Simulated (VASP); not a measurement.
Input of a VASP 6.6.1 run:

File INCAR:

```
  PREC = Accurate
  ENCUT = 520
  EDIFF = 1E-6
  ISMEAR = 0
  SIGMA = 0.05
  LREAL = False
  LASPH = True
  NELM = 100
  ALGO = Normal
  ISIF = 2
  LWAVE = False
  LCHARG = False
  GGA = PE
  NBANDS = 26
```

Contents of KPOINTS:

```
Automatic mesh
0
Gamma
  10 10 3
```

POSCAR

```
SiC
1.0
   -3.0917664073      0.0000000000      0.0000000000
    1.5458832036     -2.6775482513      0.0000000000
   -3.0919209956      1.7851214192     10.1480423548
Si C
4 4
Direct
    0.0626152885      0.9373847115      0.9060317656
    0.3959652885      0.6040347115      0.4060317656
    0.2293069552      0.7706930448      0.1560317656
   -0.1040430448      1.1040430448      0.6560317656
    0.6040180448      0.3959819552      0.0939682344
    0.2706680448      0.7293319552      0.5939682344
    0.1040097115      0.8959902885      0.3439682344
   -0.2293402885      1.2293402885      0.8439682344
```

Potentials or basis: VASP PAW PBE potentials, release 64 (Si, C).

The run is started by

```bash
$ cat potpaw_PBE.64/Si/POTCAR potpaw_PBE.64/C/POTCAR > POTCAR
$ mpirun -np 1 vasp_std > vasp.out
```

Predict the pressure.

0.1 GPa.

Predict the largest force.

1.468 eV/Å.

Stress tensor (GPa, compression positive):
```
-5.64  0.00 -0.01
 0.00 -5.64  0.00
-0.01  0.00 11.66
```

Caveat: the cell differs from its parent crystal (the part above a cut slid along it); the stress differs along the axes, from -6 to 12 GPa; forces of over 1 eV/Å act on the atoms, so gaps and moduli don't describe the material at rest.

Run time: the PBE single point behind this (8 atoms in its input) needed 83 s of wall time on one MPI rank of Intel Xeon 6975P-C (Granite Rapids). The host was shared with other jobs, which can slow a run.
